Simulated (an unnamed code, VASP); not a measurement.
**Two plane-wave programs on MoSeS**

File INCAR:

```
SYSTEM = MoSeS
PREC = Accurate
ENCUT = 400
EDIFF = 1E-6
ISMEAR = 0
SIGMA = 0.04
LREAL = .False.
LASPH = .True.
NELM = 120
ALGO = Normal
ISIF = 2
LWAVE = .False.
LCHARG = .False.
LDIPOL = .True.
IDIPOL = 3
DIPOL = 0.5 0.5 0.634
GGA = PS
IVDW = 13
NBANDS = 20
GGA_COMPAT = .False.
NELMDL = -8
```

KPOINTS

```
Automatic mesh
0
Gamma
  12 12 1
  0 0 0
```

Contents of POSCAR:

```
MoSeS
1.0
    3.1552996899      0.0000000000      0.0000000000
   -1.5776498450      2.7325696880      0.0000000000
    0.0000000000      0.0000000000     24.5200000000
S Mo Se
1 1 1
Direct
    0.6666666667      0.3333333333      0.5692719951
    0.3333333333      0.6666666667      0.6319654590
    0.6666666667      0.3333333333      0.7018172379
```

Input for the unnamed code:

```yaml
crystal:
  lattice:
    - [3.1552996899, 0.0, 0.0]
    - [-1.577649845, 2.732569688, 0.0]
    - [0.0, 0.0, 24.52]
  atoms:
    - { symbol: S, position: [0.6666666667, 0.3333333333, 0.5692719951] }
    - { symbol: Mo, position: [0.3333333333, 0.6666666667, 0.631965459] }
    - { symbol: Se, position: [0.6666666667, 0.3333333333, 0.7018172379] }
basis:
  ecutwfc: 420
kpoints:
  mp_grid: { grid: [12, 12, 1] }
hamiltonian:
  xc: pbesol
  dispersion: d4
  pseudopotentials: { kind: paw, paw: { folder: soft_1 } }
scf:
  occupations: { method: gaussian, width: 0.04 }
  n_extra_bands: 7
  max_iter: 160
output:
  forces: true
  eigenvalues: true
  write_density: true
  write_potential: true
  elf: true
  volumetric_format: npy
efield:
  axis: 3
  dipole_correction: true
```

Alike in both runs: task single point; functional PBEsol; dispersion D4; k mesh 12 × 12 × 1; occupations gaussian, width 0.04 eV; no spin polarisation.

|  | VASP | unnamed code |
| --- | --- | --- |
| version | VASP 6.6.1 | unnamed code |
| potentials or method | VASP PAW PBE potentials, release 64 (S, Mo_sv, Se), cutoff 400 eV | scalar-relativistic, plane waves, PAW |
| valence electrons in the cell | 26 | 36 |

|  | VASP | unnamed code | unnamed code less VASP |
| --- | --- | --- | --- |
| gap on the k mesh at the Fermi level (eV) | 1.69 | 1.68 | -0.003 |
| least direct gap on the mesh (eV) | 1.88 | 1.88 | -0.002 |
| rms of the force components (eV/Å) | 0.021 | 0.011 | -0.0100 |

VASP's potentials were made for PBE, not for PBEsol, and the unnamed code warns of the same on its side. Atom by atom the forces differ by 0.023 eV/Å (rms over components). VASP's potentials hold 26 valence electrons a cell and the unnamed code's 36, so a difference there can come from the potentials and not from the codes. The unnamed code's warnings: xc potential rough in thin density.

Time and hardware:

- unnamed code: 4.7 s of wall time on 2 threads of an Intel Xeon 6975P-C (Granite Rapids), started by `dft run input.yaml --threads 2 --pin off --max-ram 5120MiB --backend cpu --events-out ev --progress --plain --runs-dir out`.

Each run was timed once on a host shared with other jobs, which can slow it. A time includes anything else that the run computed. The unnamed code was a development build.
